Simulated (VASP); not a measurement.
# P in VASP: a series of runs

P is run at these levels: PBE; tasks: electric field gradients.

All numbers are computed with VASP 6.6.1; they aren't measurements. Logs are shortened: lines on timing, memory, paths and dates and some standing lists are left out, and cuts for length are marked.

## Step 1: The cell of the first run

The structure is cubic, space group Pm-3m (No. 221). Conventional cell: a = 2.446 Å, b = 2.446 Å, c = 2.446 Å, α = 90.00°, β = 90.00°, γ = 90.00°. Within 3.2 Å of P (site symmetry m-3m) lie 6 P at 2.45 Å.

## Step 2: Electric field gradients, PBE

The input, INCAR:

```
SYSTEM = P
  PREC = Accurate
  ENCUT = 400
  EDIFF = 1E-8
  ISMEAR = -1
  SIGMA = 0.03
  LREAL = .FALSE.
  LASPH = .TRUE.
  NELM = 120
  ALGO = Normal
  ISIF = 2
  LWAVE = .FALSE.
  LCHARG = .FALSE.
  GGA = PE
  LEFG = .TRUE.
  NBANDS = 8
  GGA_COMPAT = .FALSE.
```

The input, KPOINTS:

```
Automatic mesh
0
G
  4 4 4
  0 0 0
```

The input, POSCAR:

```
P
1.0
    2.4463354221      0.0000000000      0.0000000000
    0.0000000000      2.4463354221      0.0000000000
    0.0000000000      0.0000000000      2.4463354221
P
1
Direct
    0.0000000000      0.0000000000      0.0000000000
```

Potentials or basis: VASP PAW PBE potentials, release 64 (P).

Launch:

```bash
$ cat potpaw_PBE.64/P/POTCAR > POTCAR
$ mpirun -np 1 vasp_std > vasp.out
```

OUTCAR:

```text
SYSTEM = P
   PREC = Accurate
   ENCUT = 400
   EDIFF = 1E-8
   ISMEAR = -1
   LREAL = .FALSE.
   LASPH = .TRUE.
   NELM = 120
   ISIF = 2
   GGA = PE

 ion  position               nearest neighbor table
   1  0.000  0.000  0.000-

  LATTYP: Found a simple cubic cell.
 ALAT       =     2.4463354221

  Lattice vectors:

 A1 = (   2.4463354221,   0.0000000000,   0.0000000000)
 A2 = (   0.0000000000,   2.4463354221,   0.0000000000)
 A3 = (   0.0000000000,   0.0000000000,   2.4463354221)

Analysis of symmetry for initial positions (statically):
=====================================================================
 Subroutine PRICEL returns:
 Original cell was already a primitive cell.

 Routine SETGRP: Setting up the symmetry group for a
 simple cubic supercell.

 Subroutine GETGRP returns: Found 48 space group operations
 (whereof 48 operations were pure point group operations)
 out of a pool of 48 trial point group operations.

The static configuration has the point symmetry O_h .

Analysis of symmetry for dynamics (positions and initial velocities):
=====================================================================
 Subroutine PRICEL returns:
 Original cell was already a primitive cell.

 Routine SETGRP: Setting up the symmetry group for a
 simple cubic supercell.

 Subroutine GETGRP returns: Found 48 space group operations
 (whereof 48 operations were pure point group operations)
 out of a pool of 48 trial point group operations.

The dynamic configuration has the point symmetry O_h .

 Subroutine INISYM returns: Found 48 space group operations
 (whereof 48 operations are pure point group operations),
 and found     1 'primitive' translations

----------------------------------------------------------------------------------------

                                     Primitive cell

  volume of cell :      14.6402

  direct lattice vectors                    reciprocal lattice vectors
     2.446335422  0.000000000  0.000000000     0.408774688  0.000000000  0.000000000
     0.000000000  2.446335422  0.000000000     0.000000000  0.408774688  0.000000000
[... 102 lines left out ...]
 maximum number of plane-waves:       280
 NGX is ok and might be reduce to    16
   NGX =  7   NGY =  7   NGZ =  7

 number of electron       5.0000003 magnetization

 Free energy of the ion-electron system (eV)
  ---------------------------------------------------
  ext. energy  EPLUGINS =         0.00000000
  ---------------------------------------------------
  free energy    TOTEN  =        -4.92975333 eV

  energy without entropy =       -4.92395219  energy(sigma->0) =       -4.92685276

 E-fermi :   9.9435     XC(G=0): -11.2627

 val. band max:        8.4752923419   @ k =   0.2500   0.2500   0.0000
 cond. band min:       9.9963820766   @ k =   0.5000   0.2500   0.0000
 fundamental gap:      1.5210897347
 Fermi energy:         9.9434693132

 k-point     1 :       0.0000    0.0000    0.0000
  band No.  band energies     occupation
      1      -6.8929      2.00000
      2      14.5364      0.00000
      3      14.5364      0.00000
      4      14.5364      0.00000
      5      16.3661      0.00000
      6      16.3661      0.00000
      7      23.7808      0.00000
      8      33.9047      0.00000
[... 89 lines left out ...]
 k-point    10 :       0.5000    0.5000    0.5000
  band No.  band energies     occupation
      1       7.3713      2.00000
      2       7.3713      2.00000
      3       7.3713      2.00000
      4       7.8176      2.00000
      5      14.2598      0.00000
      6      14.2598      0.00000
      7      14.2598      0.00000
      8      20.5650      0.00000

------------------------ aborting loop because EDIFF is reached ----------------------------------------

  FORCE on cell =-STRESS in cart. coord.  units (eV):
  Direction    XX          YY          ZZ          XY          YZ          ZX
  --------------------------------------------------------------------------------------
  -------------------------------------------------------------------------------------
  Total       -0.0187036     -0.0187036     -0.0187036      0.0000000      0.0000000     -0.0000000
  in kB       -2.0468545     -2.0468545     -2.0468545      0.0000000      0.0000000     -0.0000000
  external PRESSURE =      -2.0468545 kB  Pullay stress =       0.0000000 kB

 VOLUME and BASIS-vectors are now :
 -----------------------------------------------------------------------------
  energy-cutoff  :      400.00
  volume of cell :       14.64
      direct lattice vectors                 reciprocal lattice vectors
     2.446335422  0.000000000  0.000000000     0.408774688  0.000000000  0.000000000
     0.000000000  2.446335422  0.000000000     0.000000000  0.408774688  0.000000000
     0.000000000  0.000000000  2.446335422     0.000000000  0.000000000  0.408774688

 POSITION                                       TOTAL-FORCE (eV/Angst)
 -----------------------------------------------------------------------------------
      0.00000      0.00000      0.00000         0.000000      0.000000      0.000000
 -----------------------------------------------------------------------------------
    total drift:                                0.000000      0.000000     -0.000000

  FREE ENERGIE OF THE ION-ELECTRON SYSTEM (eV)
  ---------------------------------------------------
  free  energy   TOTEN  =        -4.9297533287 eV

  energy  without entropy=       -4.9239521865  energy(sigma->0) =       -4.92685276

 Electric field gradients (V/A^2)
---------------------------------------------------------------------
 ion       V_xx      V_yy      V_zz      V_xy      V_xz      V_yz
---------------------------------------------------------------------
   1       0.000     0.000    -0.000    -0.000    -0.000     0.000
---------------------------------------------------------------------

 Electric field gradients after diagonalization (V/A^2)
 (convention: |V_zz| > |V_xx| > |V_yy|)
----------------------------------------------------------------------
 ion       V_xx      V_yy      V_zz     asymmetry (V_yy - V_xx)/ V_zz
----------------------------------------------------------------------
   1       0.000     0.000    -0.000       0.060
----------------------------------------------------------------------

           NMR quadrupolar parameters

 Cq : quadrupolar parameter    Cq=e*Q*V_zz/h
 eta: asymmetry parameters     (V_yy - V_xx)/ V_zz
 Q  : nuclear electric quadrupole moment in mb (millibarn)
----------------------------------------------------------------------
 ion       Cq(MHz)       eta       Q (mb)
----------------------------------------------------------------------
   1      -0.000       0.060       1.000
----------------------------------------------------------------------
```

OSZICAR:

```text
N       E                     dE             d eps       ncg     rms          rms(c)
DAV:   1    -0.420923098956E+00   -0.42092E+00   -0.16070E+03   176   0.353E+02
DAV:   2    -0.488530889436E+01   -0.44644E+01   -0.44311E+01   232   0.413E+01
DAV:   3    -0.492637606043E+01   -0.41067E-01   -0.41063E-01   160   0.436E+00
DAV:   4    -0.492643424283E+01   -0.58182E-04   -0.58182E-04   264   0.181E-01
DAV:   5    -0.492643427735E+01   -0.34522E-07   -0.33344E-07   160   0.239E-03    0.457E+00
DAV:   6    -0.492816423258E+01   -0.17300E-02   -0.49281E-04   216   0.207E-01    0.269E+00
DAV:   7    -0.492965328561E+01   -0.14891E-02   -0.16981E-03   168   0.353E-01    0.113E-01
DAV:   8    -0.492974975937E+01   -0.96474E-04   -0.92325E-05   208   0.720E-02    0.683E-03
DAV:   9    -0.492975307240E+01   -0.33130E-05   -0.20253E-06   184   0.107E-02    0.284E-03
DAV:  10    -0.492975326905E+01   -0.19664E-06   -0.81054E-07   200   0.608E-03    0.719E-04
DAV:  11    -0.492975330858E+01   -0.39532E-07   -0.40815E-09   176   0.423E-04    0.258E-04
DAV:  12    -0.492975332852E+01   -0.19936E-07   -0.79609E-10   144   0.208E-04    0.682E-05
DAV:  13    -0.492975332868E+01   -0.16735E-09   -0.11854E-11   112   0.263E-05
   1 F= -.49297533E+01 E0= -.49268528E+01  d E =-.580114E-02
```

It took 1.6 s on 1 thread of Intel Xeon 8259CL, shared host; peak memory 0.1 GiB.

Results:

| Property | Result |
| --- | --- |
| Free energy | -4.9298 eV |
| Pressure | -0.2 GPa |

Caveat: the k points lie up to 0.64 Å⁻¹ apart; without QUAD_EFG the Cq values of the log hold for a quadrupole moment of 1 mb, not for the nuclei.

## Step 3: Electric field gradients, PBE

The input, INCAR:

```
PREC = Accurate
ENCUT = 400
EDIFF = 1E-8
ISMEAR = -1
SIGMA = 0.03
LREAL = False
LASPH = True
NELM = 120
ALGO = Normal
ISIF = 2
LWAVE = False
LCHARG = False
GGA = PE
LEFG = True
NBANDS = 8
GGA_COMPAT = False
```

The input, KPOINTS:

```
regular mesh
0
Gamma
  8 8 8
```

POSCAR is that of step 2.

Potentials or basis: VASP PAW PBE potentials, release 64 (P).

Launch:

```bash
$ cat potpaw_PBE.64/P/POTCAR > POTCAR
$ mpirun -np 1 vasp_std > vasp.out
```

OUTCAR:

```text
PREC = Accurate
   ENCUT = 400
   EDIFF = 1E-8
   ISMEAR = -1
   LREAL = False
   LASPH = True
   NELM = 120
   ISIF = 2
   GGA = PE

 ion  position               nearest neighbor table
   1  0.000  0.000  0.000-

  LATTYP: Found a simple cubic cell.
 ALAT       =     2.4463354221

  Lattice vectors:

 A1 = (   2.4463354221,   0.0000000000,   0.0000000000)
 A2 = (   0.0000000000,   2.4463354221,   0.0000000000)
 A3 = (   0.0000000000,   0.0000000000,   2.4463354221)

Analysis of symmetry for initial positions (statically):
=====================================================================
 Subroutine PRICEL returns:
 Original cell was already a primitive cell.

 Routine SETGRP: Setting up the symmetry group for a
 simple cubic supercell.

 Subroutine GETGRP returns: Found 48 space group operations
 (whereof 48 operations were pure point group operations)
 out of a pool of 48 trial point group operations.

The static configuration has the point symmetry O_h .

Analysis of symmetry for dynamics (positions and initial velocities):
=====================================================================
 Subroutine PRICEL returns:
 Original cell was already a primitive cell.

 Routine SETGRP: Setting up the symmetry group for a
 simple cubic supercell.

 Subroutine GETGRP returns: Found 48 space group operations
 (whereof 48 operations were pure point group operations)
 out of a pool of 48 trial point group operations.

The dynamic configuration has the point symmetry O_h .

 Subroutine INISYM returns: Found 48 space group operations
 (whereof 48 operations are pure point group operations),
 and found     1 'primitive' translations

----------------------------------------------------------------------------------------

                                     Primitive cell

  volume of cell :      14.6402

  direct lattice vectors                    reciprocal lattice vectors
     2.446335422  0.000000000  0.000000000     0.408774688  0.000000000  0.000000000
     0.000000000  2.446335422  0.000000000     0.000000000  0.408774688  0.000000000
     0.000000000  0.000000000  2.446335422     0.000000000  0.000000000  0.408774688

  length of vectors
     2.446335422  2.446335422  2.446335422     0.408774688  0.408774688  0.408774688

  position of ions in fractional coordinates (direct lattice)
     0.000000000  0.000000000  0.000000000

  ion indices of the primitive-cell ions
   primitive index   ion index
                 1           1

----------------------------------------------------------------------------------------

 KPOINTS: regular mesh

Automatic generation of k-mesh.
 Grid dimensions read from file:
 generate k-points for:    8    8    8

 Generating k-lattice:

[... 64 lines left out ...]
   NSW    =      0    number of steps for IOM
   IBRION =     -1    ionic relax: 0-MD 1-quasi-New 2-CG
   NFREE  =      0    steps in history (QN), initial steepest desc. (CG)
   ISIF   =      2    stress and relaxation
   ISYM   =      2    0-nonsym 1-usesym 2-fastsym
   POTIM  = 0.5000    time-step for ionic-motion
   TEBEG  =    0.0;   TEEND  =   0.0 temperature during run
   PSTRESS=    0.0 pullay stress
   NELECT =       5.0000    total number of electrons
   NUPDOWN=      -1.0000    fix difference up-down
   EMIN   =  10.00;   EMAX   =-10.00  energy-range for DOS
   EFERMI =   0.00;   METHOD = LEGACY
   ISMEAR =    -1;   SIGMA  =   0.03  broadening in eV -4-tet -1-fermi 0-gaus
   EFERMI_NEDOS =   21; number of points for ismear=-14 and -15
   IALGO  =     38    algorithm
   IMIX   =      4    mixing-type and parameters
     AMIX     =   0.40;   BMIX     =  1.00
     AMIX_MAG =   1.60;   BMIX_MAG =  1.00
  volume/ion in A,a.u.               =      14.64        98.80
  Fermi-wavevector in a.u.,A,eV,Ry     =   1.144324  2.162458 17.816507  1.309476
  Thomas-Fermi vector in A             =   2.281016
   LORBIT       =      0    0 simple, 1 ext, 2 COOP (PROOUT), +10 PAW based schemes
   GGA     = PE    functional components
   LHFCALC =     F    Hartree Fock is set to
   AEXX    =    0.0000 exact exchange contribution
   IVDW    =     0    specifies the selected vdW correction
   LEPSILON=     F    determine dielectric tensor
   LRPA    =     F    only Hartree local field effects (RPA)
 non-spin polarized calculation
  energy-cutoff  :      400.00
  volume of cell :       14.64
 maximum number of plane-waves:       284
 NGX is ok and might be reduce to    16
   NGX =  7   NGY =  7   NGZ =  7

 number of electron       5.0000003 magnetization

 Free energy of the ion-electron system (eV)
  ---------------------------------------------------
  ext. energy  EPLUGINS =         0.00000000
  ---------------------------------------------------
  free energy    TOTEN  =        -5.24197074 eV

  energy without entropy =       -5.23717987  energy(sigma->0) =       -5.23957531

 E-fermi :   9.4481     XC(G=0): -11.2584

 val. band max:        9.4287160381   @ k =   0.3750   0.2500   0.1250
 cond. band min:      10.0088893649   @ k =   0.5000   0.2500   0.0000
 fundamental gap:      0.5801733269
 Fermi energy:         9.4480537284

 k-point     1 :       0.0000    0.0000    0.0000
  band No.  band energies     occupation
      1      -6.8834      2.00000
      2      14.5493      0.00000
      3      14.5493      0.00000
      4      14.5493      0.00000
      5      16.3754      0.00000
      6      16.3754      0.00000
      7      23.7749      0.00000
      8      33.9167      0.00000
[... 243 lines left out ...]
 k-point    24 :       0.5000    0.3750    0.1250
  band No.  band energies     occupation
      1       0.8574      2.00000
      2       3.8043      2.00000
      3       6.7824      2.00000
      4      12.4731      0.00000
      5      16.9128      0.00000
      6      22.4786      0.00000
      7      24.5126      0.00000
      8      28.4638      0.00000

 [... further k-points ...]

------------------------ aborting loop because EDIFF is reached ----------------------------------------

  FORCE on cell =-STRESS in cart. coord.  units (eV):
  Direction    XX          YY          ZZ          XY          YZ          ZX
  --------------------------------------------------------------------------------------
  -------------------------------------------------------------------------------------
  Total       -0.0547115     -0.0547115     -0.0547115     -0.0000000     -0.0000000     -0.0000000
  in kB       -5.9874435     -5.9874435     -5.9874435     -0.0000000     -0.0000000     -0.0000000
  external PRESSURE =      -5.9874435 kB  Pullay stress =       0.0000000 kB

 VOLUME and BASIS-vectors are now :
 -----------------------------------------------------------------------------
  energy-cutoff  :      400.00
  volume of cell :       14.64
      direct lattice vectors                 reciprocal lattice vectors
     2.446335422  0.000000000  0.000000000     0.408774688  0.000000000  0.000000000
     0.000000000  2.446335422  0.000000000     0.000000000  0.408774688  0.000000000
     0.000000000  0.000000000  2.446335422     0.000000000  0.000000000  0.408774688

 POSITION                                       TOTAL-FORCE (eV/Angst)
 -----------------------------------------------------------------------------------
      0.00000      0.00000      0.00000         0.000000      0.000000      0.000000
 -----------------------------------------------------------------------------------
    total drift:                                0.000000      0.000000     -0.000000

  FREE ENERGIE OF THE ION-ELECTRON SYSTEM (eV)
  ---------------------------------------------------
  free  energy   TOTEN  =        -5.2419707444 eV

  energy  without entropy=       -5.2371798750  energy(sigma->0) =       -5.23957531

 Electric field gradients (V/A^2)
---------------------------------------------------------------------
 ion       V_xx      V_yy      V_zz      V_xy      V_xz      V_yz
---------------------------------------------------------------------
   1       0.000     0.000    -0.000    -0.000     0.000     0.000
---------------------------------------------------------------------

 Electric field gradients after diagonalization (V/A^2)
 (convention: |V_zz| > |V_xx| > |V_yy|)
----------------------------------------------------------------------
 ion       V_xx      V_yy      V_zz     asymmetry (V_yy - V_xx)/ V_zz
----------------------------------------------------------------------
   1       0.000     0.000    -0.000       0.063
----------------------------------------------------------------------

           NMR quadrupolar parameters

 Cq : quadrupolar parameter    Cq=e*Q*V_zz/h
 eta: asymmetry parameters     (V_yy - V_xx)/ V_zz
 Q  : nuclear electric quadrupole moment in mb (millibarn)
----------------------------------------------------------------------
 ion       Cq(MHz)       eta       Q (mb)
----------------------------------------------------------------------
   1      -0.000       0.063       1.000
----------------------------------------------------------------------
```

stdout:

```text
POSCAR found type information on POSCAR P
 POSCAR found :  1 types and       1 ions
 scaLAPACK will be used
 LDA part: xc-table for (Slater+PW92), standard interpolation
 POSCAR, INCAR and KPOINTS ok, starting setup
 FFT: planning ... GRIDC
 FFT: planning ... GRID_SOFT
 FFT: planning ... GRID
 WAVECAR not read
 entering main loop
ion   1
```

Wall time 2.1 s (1 thread of Intel Xeon 8259CL, shared host); peak memory 0.11 GiB.

What came out:

```
Free energy : -5.2420 eV
Pressure    : -0.6 GPa
```

Caveat: without QUAD_EFG the Cq values of the log hold for a quadrupole moment of 1 mb, not for the nuclei.

(Part 1 of 3 ends here.)
